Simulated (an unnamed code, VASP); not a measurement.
One calculation of HO, two programs

File POSCAR:

```
HO
1.0
    4.0600000000      0.0000000000      0.0000000000
    0.0000000000      4.0600000000      0.0000000000
    0.0000000000      0.0000000000      8.0000000000
H O
8 8
Direct
    0.9314546095      0.3090289059      0.1313115947
    0.1909710941      0.4314546095      0.3813115947
    0.0685453905      0.6909710941      0.6313115947
    0.8090289059      0.5685453905      0.8813115947
    0.4314546095      0.1909710941      0.6186884053
    0.6909710941      0.0685453905      0.3686884053
    0.5685453905      0.8090289059      0.1186884053
    0.3090289059      0.9314546095      0.8686884053
    0.0530218104      0.1890947376      0.2223702541
    0.3109052624      0.5530218104      0.4723702541
    0.9469781896      0.8109052624      0.7223702541
    0.6890947376      0.4469781896      0.9723702541
    0.5530218104      0.3109052624      0.5276297459
    0.8109052624      0.9469781896      0.2776297459
    0.4469781896      0.6890947376      0.0276297459
    0.1890947376      0.0530218104      0.7776297459
```

Contents of INCAR.step1:

```
  ALGO = Normal
  EDIFF = 1E-4
  ENCUT = 520
  GGA = PE
  ISMEAR = -1
  LASPH = T
  LCHARG = F
  LREAL = Auto
  LWAVE = T
  NBANDS = 42
  NELM = 100
  PREC = Accurate
  SIGMA = 0.05
```

The input INCAR.step2:

```
  ALGO = Normal
  EDIFF = 1E-8
  ENCUT = 520
  ISIF = 2
  ISMEAR = -1
  ISTART = 1
  LASPH = T
  LCHARG = F
  LEFG = T
  LMIXTAU = T
  LREAL = Auto
  LWAVE = F
  METAGGA = R2SCAN
  NBANDS = 42
  NELM = 100
  PREC = Accurate
  SIGMA = 0.05
```

The input KPOINTS:

```
k-points
0
Gamma
  8 8 4
```

Input for the unnamed code:

```yaml
crystal:
  lattice:
    - [4.06, 0.0, 0.0]
    - [0.0, 4.06, 0.0]
    - [0.0, 0.0, 8.0]
  atoms:
    - { symbol: H, position: [0.9314546095, 0.3090289059, 0.1313115947] }
    - { symbol: H, position: [0.1909710941, 0.4314546095, 0.3813115947] }
    - { symbol: H, position: [0.0685453905, 0.6909710941, 0.6313115947] }
    - { symbol: H, position: [0.8090289059, 0.5685453905, 0.8813115947] }
    - { symbol: H, position: [0.4314546095, 0.1909710941, 0.6186884053] }
    - { symbol: H, position: [0.6909710941, 0.0685453905, 0.3686884053] }
    - { symbol: H, position: [0.5685453905, 0.8090289059, 0.1186884053] }
    - { symbol: H, position: [0.3090289059, 0.9314546095, 0.8686884053] }
    - { symbol: O, position: [0.0530218104, 0.1890947376, 0.2223702541] }
    - { symbol: O, position: [0.3109052624, 0.5530218104, 0.4723702541] }
    - { symbol: O, position: [0.9469781896, 0.8109052624, 0.7223702541] }
    - { symbol: O, position: [0.6890947376, 0.4469781896, 0.9723702541] }
    - { symbol: O, position: [0.5530218104, 0.3109052624, 0.5276297459] }
    - { symbol: O, position: [0.8109052624, 0.9469781896, 0.2776297459] }
    - { symbol: O, position: [0.4469781896, 0.6890947376, 0.0276297459] }
    - { symbol: O, position: [0.1890947376, 0.0530218104, 0.7776297459] }
kpoints:
  mp_grid: { grid: [8, 8, 4] }
scf:
  occupations: { method: fermi_dirac, width: 0.05 }
hamiltonian:
  xc: r2scan
  pseudopotentials: { kind: paw, frozen_core: stored }
output:
  forces: true
  stress: true
  populations: true
  efg: { quadrupole_moments_barn: { H: 0.00285783, O: -0.02558 } }
  write_density: true
  write_potential: true
  elf: true
  volumetric_format: npy
```

Alike in both runs: task electric field gradients; functional r2SCAN; k mesh 8 × 8 × 4; occupations fermi-dirac, width 0.05 eV; no spin polarisation.

```csv
,VASP,unnamed code
version,VASP 6.6.1,unnamed code
potentials or method,"VASP PAW PBE potentials, release 64 (H, O)","plane-wave PAW, scalar-relativistic"
plane-wave cutoff (eV),520,500
valence electrons in the cell,56,56
```

|  | VASP | unnamed code | unnamed code less VASP |
| --- | --- | --- | --- |
| gap on the k mesh at the Fermi level (eV) | 5.26 | 5.30 | +0.043 |
| pressure (GPa) | -2.8 | -3.2 | -0.45 |
| traceless stress, the component that is largest in VASP (GPa) | -1.20 | -0.89 | +0.310 |
| rms of the force components (eV/Å) | 0.170 | 0.257 | +0.0866 |
| size of Vzz on the site where it differs most (V/Å²) | 286.9 | 286.4 | -0.47 |

VASP's potentials were made for PBE, not for r2SCAN. Atom by atom the forces differ by 0.133 eV/Å (rms over components). One of these differences is far larger than is usual between the two programs; its cause wasn't traced. With one functional, cell and mesh, what is left measures potentials, basis and numerics.

Run times:

|  | unnamed code | VASP |
| --- | --- | --- |
| wall time | 39 s | not given |
| run on | 1 thread | 1 core |
| processor | Intel Xeon Platinum 8375C (Ice Lake) | Intel Xeon Platinum 8259CL (Skylake/Cascade Lake) |
| launch command | `dft run input.yaml --threads 1 --pin off --max-ram 3072MiB --backend cpu --events-out ev --progress --plain --runs-dir out` | `mpirun -np 1 vasp_std > vasp.out` |

Each run was timed once on a shared host, so it is rough. A time includes anything else that the run computed. The unnamed code was a development build. These times show the scale of the cost.
